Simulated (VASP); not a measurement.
# Cr (P6_3/mmc) in VASP: single point with LDA

Aim: the single point of Cr with LDA.

All numbers are computed with VASP 6.6.1; they aren't measurements. Logs are shortened: lines on timing, memory, paths and dates and some standing lists are left out, and cuts for length are marked.

**1. The cell of the first run**

Symmetry: P6_3/mmc, No. 194, hexagonal system. Conventional cell: a = 2.714 Å, b = 2.714 Å, c = 4.410 Å, α = 90.00°, β = 90.00°, γ = 120.00°. Cr (site symmetry -6m2) has 12 Cr at 2.71 Å within 3.6 Å.

**2. Single point, LDA**

INCAR reads:

```
SYSTEM = Cr
  ALGO = Normal
  EDIFF = 1E-6
  ENCUT = 520
  GGA = CA
  ISIF = 2
  ISMEAR = -1
  LASPH = .True.
  LCHARG = .False.
  LREAL = .False.
  LWAVE = .False.
  NBANDS = 32
  NELM = 100
  PREC = Accurate
  SIGMA = 0.03
```

KPOINTS reads:

```
k-points
0
Gamma
  11 11 3
  0 0 0
```

POSCAR reads:

```
Cr
1.0
    2.7140000000      0.0000000000      0.0000000000
    1.3570000000      2.3503929459      0.0000000000
    0.0000000000      0.0000000000      8.8200000000
Cr
4
Direct
    0.6666666666      0.6666666667      0.1250000000
    0.6666666666      0.6666666667      0.6250000000
    0.3333333334      0.3333333333      0.3750000000
    0.3333333334      0.3333333333      0.8750000000
```

Potentials or basis: VASP PAW LDA potentials, release 64 (Cr_pv).

On the command line:

```sh
> cat potpaw_LDA.64/Cr_pv/POTCAR > POTCAR
> mpirun -np 1 vasp_std > vasp.out
```

OUTCAR:

```text
SYSTEM = Cr
   EDIFF = 1E-6
   ENCUT = 520
   GGA = CA
   ISIF = 2
   ISMEAR = -1
   LASPH = .True.
   LREAL = .False.
   NELM = 100
   PREC = Accurate

 ion  position               nearest neighbor table
   1  0.667  0.667  0.125-   3 2.71   4 2.71   3 2.71   4 2.71   3 2.71   4 2.71
   2  0.667  0.667  0.625-   3 2.71   4 2.71   3 2.71   4 2.71   3 2.71   4 2.71
   3  0.333  0.333  0.375-   1 2.71   2 2.71   1 2.71   2 2.71   1 2.71   2 2.71
   4  0.333  0.333  0.875-   1 2.71   2 2.71   1 2.71   2 2.71   1 2.71   2 2.71

  LATTYP: Found a hexagonal cell.
 ALAT       =     2.7140000000
 C/A-ratio  =     3.2498157701

  Lattice vectors:

 A1 = (  -1.3570000000,  -2.3503929459,   0.0000000000)
 A2 = (   2.7140000000,   0.0000000000,   0.0000000000)
 A3 = (   0.0000000000,   0.0000000000,   8.8200000000)

Analysis of symmetry for initial positions (statically):
=====================================================================
 Subroutine PRICEL returns following result:

  LATTYP: Found a hexagonal cell.
 ALAT       =     2.7140000000
 C/A-ratio  =     1.6249078850

  Lattice vectors:

 A1 = (  -1.3570000000,  -2.3503929459,   0.0000000000)
 A2 = (   2.7140000000,   0.0000000000,   0.0000000000)
 A3 = (   0.0000000000,   0.0000000000,   4.4100000000)

   2 primitive cells build up your supercell.

 Routine SETGRP: Setting up the symmetry group for a
 hexagonal supercell.

 Subroutine GETGRP returns: Found 24 space group operations
 (whereof 12 operations were pure point group operations)
 out of a pool of 24 trial point group operations.

The static configuration has the point symmetry D_3d.
 The point group associated with its full space group is D_6h.

Analysis of symmetry for dynamics (positions and initial velocities):
=====================================================================
 Subroutine PRICEL returns following result:

  LATTYP: Found a hexagonal cell.
 ALAT       =     2.7140000000
 C/A-ratio  =     1.6249078850

  Lattice vectors:

 A1 = (  -1.3570000000,  -2.3503929459,   0.0000000000)
 A2 = (   2.7140000000,   0.0000000000,   0.0000000000)
 A3 = (   0.0000000000,   0.0000000000,   4.4100000000)

   2 primitive cells build up your supercell.

 Routine SETGRP: Setting up the symmetry group for a
 hexagonal supercell.

 Subroutine GETGRP returns: Found 24 space group operations
 (whereof 12 operations were pure point group operations)
 out of a pool of 24 trial point group operations.

The dynamic configuration has the point symmetry D_3d.
 The point group associated with its full space group is D_6h.

 Subroutine INISYM returns: Found 24 space group operations
 (whereof 12 operations are pure point group operations),
 and found     2 'primitive' translations

----------------------------------------------------------------------------------------

                                     Primitive cell

  volume of cell :      28.1312

  direct lattice vectors                    reciprocal lattice vectors
    -1.357000000 -2.350392946  0.000000000     0.000000000 -0.425460773  0.000000000
     2.714000000  0.000000000  0.000000000     0.368459838 -0.212730387  0.000000000
     0.000000000  0.000000000  4.410000000     0.000000000  0.000000000  0.226757370

  length of vectors
     2.714000000  2.714000000  4.410000000     0.425460773  0.425460773  0.226757370

  position of ions in fractional coordinates (direct lattice)
     0.333333333  0.666666667  0.250000000
     0.666666667  0.333333333  0.750000000

  ion indices of the primitive-cell ions
   primitive index   ion index
                 1           1
                 2           3

----------------------------------------------------------------------------------------

 KPOINTS: k-points

Automatic generation of k-mesh.
 Grid dimensions read from file:
 generate k-points for:   11   11    3

 Generating k-lattice:

  Cartesian coordinates                     Fractional coordinates (reciprocal lattice)
     0.033496349 -0.019339126  0.000000000     0.090909091  0.000000000  0.000000000
     0.000000000  0.038678252  0.000000000     0.000000000  0.090909091  0.000000000
     0.000000000  0.000000000  0.037792895     0.000000000  0.000000000  0.333333333

  Length of vectors
     0.038678252  0.038678252  0.037792895

  Shift w.r.t. Gamma in fractional coordinates (k-lattice)
     0.000000000  0.000000000  0.000000000

 Subroutine IBZKPT returns following result:
 ===========================================

 Found     32 irreducible k-points:

 Following reciprocal coordinates:
            Coordinates               Weight
  0.000000  0.000000  0.000000      1.000000
  0.090909  0.000000  0.000000      6.000000
  0.181818 -0.000000  0.000000      6.000000
  0.272727  0.000000  0.000000      6.000000
  0.363636  0.000000  0.000000      6.000000
  0.454545  0.000000  0.000000      6.000000
[... 16 lines left out ...]
  0.181818  0.090909  0.333333     12.000000
  0.272727  0.090909  0.333333     24.000000
 [... further k-points ...]
   k-points           NKPTS =     32   k-points in BZ     NKDIM =     32   number of bands    NBANDS=     32
   number of dos      NEDOS =    301   number of ions     NIONS =      4
   total plane-waves  NPLWV =  28000
   dimension x,y,z NGX =    20 NGY =   20 NGZ =   70
   dimension x,y,z NGXF=    40 NGYF=   40 NGZF=  140
   ions per type =               4
   NGX,Y,Z   is equivalent  to a cutoff of  12.25, 12.25, 13.19 a.u.
   NGXF,Y,Z  is equivalent  to a cutoff of  24.50, 24.50, 26.39 a.u.
 SYSTEM =  Cr
   PREC   = accura    normal or accurate (medium, high low for compatibility)
   ISTART =      0    job   : 0-new  1-cont  2-samecut
   ICHARG =      2    charge: 1-file 2-atom 10-const
   ISPIN  =      1    spin polarized calculation?
   LNONCOLLINEAR =      F non collinear calculations
   LSORBIT =      F    spin-orbit coupling
   LASPH  =      T    aspherical Exc in radial PAW
   ENCUT  =  520.0 eV  38.22 Ry    6.18 a.u.   5.05  5.05 16.40*2*pi/ulx,y,z
   NELM   =    100;   NELMIN=  2; NELMDL= -5     # of ELM steps
   EDIFF  = 0.1E-05   stopping-criterion for ELM
   LREAL  =      F    real-space projection
   EDIFFG = 0.1E-04   stopping-criterion for IOM
   NSW    =      0    number of steps for IOM
   IBRION =     -1    ionic relax: 0-MD 1-quasi-New 2-CG
   NFREE  =      0    steps in history (QN), initial steepest desc. (CG)
   ISIF   =      2    stress and relaxation
   ISYM   =      2    0-nonsym 1-usesym 2-fastsym
   POTIM  = 0.5000    time-step for ionic-motion
   TEBEG  =    0.0;   TEEND  =   0.0 temperature during run
   PSTRESS=    0.0 pullay stress
   NELECT =      48.0000    total number of electrons
   NUPDOWN=      -1.0000    fix difference up-down
   EMIN   =  10.00;   EMAX   =-10.00  energy-range for DOS
   EFERMI =   0.00;   METHOD = LEGACY
   ISMEAR =    -1;   SIGMA  =   0.03  broadening in eV -4-tet -1-fermi 0-gaus
   EFERMI_NEDOS =   21; number of points for ismear=-14 and -15
   IALGO  =     38    algorithm
   IMIX   =      4    mixing-type and parameters
     AMIX     =   0.40;   BMIX     =  1.00
     AMIX_MAG =   1.60;   BMIX_MAG =  1.00
  volume/ion in A,a.u.               =      14.07        94.92
  Fermi-wavevector in a.u.,A,eV,Ry     =   1.552681  2.934142 32.801180  2.410819
  Thomas-Fermi vector in A             =   2.657021
   LORBIT       =      0    0 simple, 1 ext, 2 COOP (PROOUT), +10 PAW based schemes
   GGA     = CA    functional components
   LHFCALC =     F    Hartree Fock is set to
   AEXX    =    0.0000 exact exchange contribution
   IVDW    =     0    specifies the selected vdW correction
   LEPSILON=     F    determine dielectric tensor
   LRPA    =     F    only Hartree local field effects (RPA)
 non-spin polarized calculation
  energy-cutoff  :      520.00
  volume of cell :       56.26
 maximum number of plane-waves:      1531
   NGX = 11   NGY = 11   NGZ = 33

 number of electron      48.0000009 magnetization

 Free energy of the ion-electron system (eV)
  ---------------------------------------------------
  ext. energy  EPLUGINS =         0.00000000
  ---------------------------------------------------
  free energy    TOTEN  =       -38.90184874 eV

  energy without entropy =      -38.86666210  energy(sigma->0) =      -38.88425542

 E-fermi :   8.0455     XC(G=0): -12.8672

 val. band max:        8.0452657923   @ k =   0.3636   0.1818   0.3333
 cond. band min:       8.0505907252   @ k =   0.1818   0.0909   0.3333
 fundamental gap:      0.0053249329
 Fermi energy:         8.0454636241

 k-point     1 :       0.0000    0.0000    0.0000
  band No.  band energies     occupation
      1     -34.6619      2.00000
      2     -34.4133      2.00000
      3     -34.4133      2.00000
      4     -34.2539      2.00000
      5     -34.2539      2.00000
      6     -34.2196      2.00000
[... 24 lines left out ...]
     31       9.4694      0.00000
     32       9.4694      0.00000

 k-point     2 :       0.0909    0.0000    0.0000
  band No.  band energies     occupation
      1     -34.6487      2.00000
      2     -34.4187      2.00000
      3     -34.4187      2.00000
      4     -34.2835      2.00000
      5     -34.2633      2.00000
      6     -34.2397      2.00000
[... 24 lines left out ...]
     31       9.4512      0.00000
     32       9.4516      0.00000

 k-point     3 :       0.1818   -0.0000    0.0000
  band No.  band energies     occupation
      1     -34.6110      2.00000
      2     -34.4478      2.00000
      3     -34.4478      2.00000
      4     -34.3633      2.00000
      5     -34.2967      2.00000
      6     -34.2880      2.00000
[... 24 lines left out ...]
     31       9.4264      0.00000
     32       9.4264      0.00000

 k-point     4 :       0.2727    0.0000    0.0000
  band No.  band energies     occupation
      1     -34.5559      2.00000
      2     -34.5174      2.00000
      3     -34.5174      2.00000
      4     -34.4688      2.00000
      5     -34.3995      2.00000
      6     -34.3192      2.00000
[... 24 lines left out ...]
     31       9.5034      0.00000
     32       9.5034      0.00000

 k-point     5 :       0.3636    0.0000    0.0000
  band No.  band energies     occupation
      1     -34.5977      2.00000
      2     -34.5977      2.00000
      3     -34.5664      2.00000
      4     -34.4945      2.00000
      5     -34.4911      2.00000
      6     -34.3470      2.00000
[... 584 lines left out ...]
     31       9.7001      0.00000
     32       9.7204      0.00000

 k-point    22 :       0.4545    0.0000    0.3333
  band No.  band energies     occupation
      1     -34.6582      2.00000
      2     -34.6412      2.00000
      3     -34.6118      2.00000
      4     -34.5668      2.00000
      5     -34.4121      2.00000
      6     -34.3557      2.00000
[... 24 lines left out ...]
     31      10.0982      0.00000
     32      10.1108      0.00000

 k-point    23 :       0.1818    0.0909    0.3333
  band No.  band energies     occupation
      1     -34.5979      2.00000
      2     -34.5289      2.00000
      3     -34.3478      2.00000
      4     -34.3237      2.00000
      5     -34.3024      2.00000
      6     -34.3005      2.00000
[... 24 lines left out ...]
     31       9.0570      0.00000
     32       9.1560      0.00000

 k-point    24 :       0.2727    0.0909    0.3333
  band No.  band energies     occupation
      1     -34.5663      2.00000
      2     -34.5347      2.00000
      3     -34.4306      2.00000
      4     -34.4037      2.00000
      5     -34.3831      2.00000
      6     -34.3492      2.00000
[... 24 lines left out ...]
     31       9.2103      0.00000
     32       9.3168      0.00000

 [... further k-points ...]
[... 5 lines left out ...]
  --------------------------------------------------------------------------------------
  -------------------------------------------------------------------------------------
  Total      -14.8242818    -14.8242818    -11.6796030     -0.0000000     -0.0000000     -0.0000000
  in kB     -422.1485881   -422.1485881   -332.5980960     -0.0000000     -0.0000000     -0.0000000
  external PRESSURE =    -392.2984240 kB  Pullay stress =       0.0000000 kB

 VOLUME and BASIS-vectors are now :
 -----------------------------------------------------------------------------
  energy-cutoff  :      520.00
  volume of cell :       56.26
      direct lattice vectors                 reciprocal lattice vectors
     2.714000000  0.000000000  0.000000000     0.368459838 -0.212730387  0.000000000
     1.357000000  2.350392946  0.000000000     0.000000000  0.425460773  0.000000000
     0.000000000  0.000000000  8.820000000     0.000000000  0.000000000  0.113378685

 POSITION                                       TOTAL-FORCE (eV/Angst)
 -----------------------------------------------------------------------------------
      2.71400      1.56693      1.10250        -0.000000     -0.000000     -0.000000
      2.71400      1.56693      5.51250        -0.000000     -0.000000     -0.000000
      1.35700      0.78346      3.30750         0.000000      0.000000      0.000000
      1.35700      0.78346      7.71750         0.000000     -0.000000     -0.000000
 -----------------------------------------------------------------------------------
    total drift:                               -0.000000      0.000000     -0.000000

  FREE ENERGIE OF THE ION-ELECTRON SYSTEM (eV)
  ---------------------------------------------------
  free  energy   TOTEN  =       -38.9018487374 eV

  energy  without entropy=      -38.8666620986  energy(sigma->0) =      -38.88425542
```

Run time: 24 s. Hardware: 1 thread of AMD EPYC 9R45 (Zen 5), shared host; peak memory 0.14 GiB.

What came out:

```yaml
Free_energy: -38.9018 eV
Pressure: -39.2 GPa
Band_gap_on_the_k_mesh: zero (band 24 reaches 8.66 eV, above the bottom of band 25 at 7.74 eV)
```

Stress tensor (GPa, compression positive):
```
-42.21   0.00   0.00
  0.00 -42.21   0.00
  0.00   0.00 -33.26
```

Caveat: the run has no spin polarisation. Spin polarisation is off, so any magnetic state and its effect on volume and gap are missing.
